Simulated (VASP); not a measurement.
The system is Ti3Al.

```
Ti Al
1.0
     0.00000    3.23178    3.23178
     3.23178    0.00000    3.23178
     3.23178    3.23178    0.00000
Ti Al
3 1
Direct
  0.75000 0.75000 0.75000
  0.25000 0.25000 0.25000
  0.00000 0.00000 0.00000
  0.50000 0.50000 0.50000
```

```yaml
Program: VASP 6.6.1
Task: relaxation of cell and atoms
Functional: LDA
Potentials_or_basis: VASP PAW LDA potentials, release 64 (Ti_sv, Al)
Cutoff: 500 eV
k_mesh: 6 × 6 × 6
Occupations: gaussian, width 0.05 eV
Spin: no spin polarisation
```

At the start: pressure -8.7 GPa; volume 16.88 Å³/atom.

Q: How do energy, volume and symmetry change on relaxing?

A: Over 3 steps the energy falls by 37.1 meV/atom and the volume is 15.60 Å³/atom (-7.6 %); space group Fm-3m (No. 225, to 0.1 Å) before and after.

Step by step:
| step | energy change (eV) | largest force (eV/Å) | pressure (GPa) | volume (Å³) |
| --- | --- | --- | --- | --- |
| 1 | 0.0000 | 0.0000 | -8.71 | 67.51 |
| 2 | -0.0667 | 0.0000 | 7.99 | 58.94 |
| 3 | -0.1484 | 0.0000 | -0.06 | 62.40 |

Final structure:
```xyz
4
Lattice="0.0000 3.1481 3.1481 3.1481 0.0000 3.1481 3.1481 3.1481 0.0000" Properties=species:S:1:pos:R:3 pbc="T T T"
Ti    4.7221    4.7221    4.7221
Ti    1.5740    1.5740    1.5740
Ti    0.0000    0.0000    0.0000
Al    3.1481    3.1481    3.1481
```

Run time: the LDA cell relaxation behind this (4 atoms in its input) took 84 s on one MPI rank of Intel Xeon 8481C. Launch command: `mpirun -np 1 vasp_std > vasp.out`. The host was shared with other jobs, which can slow a run.
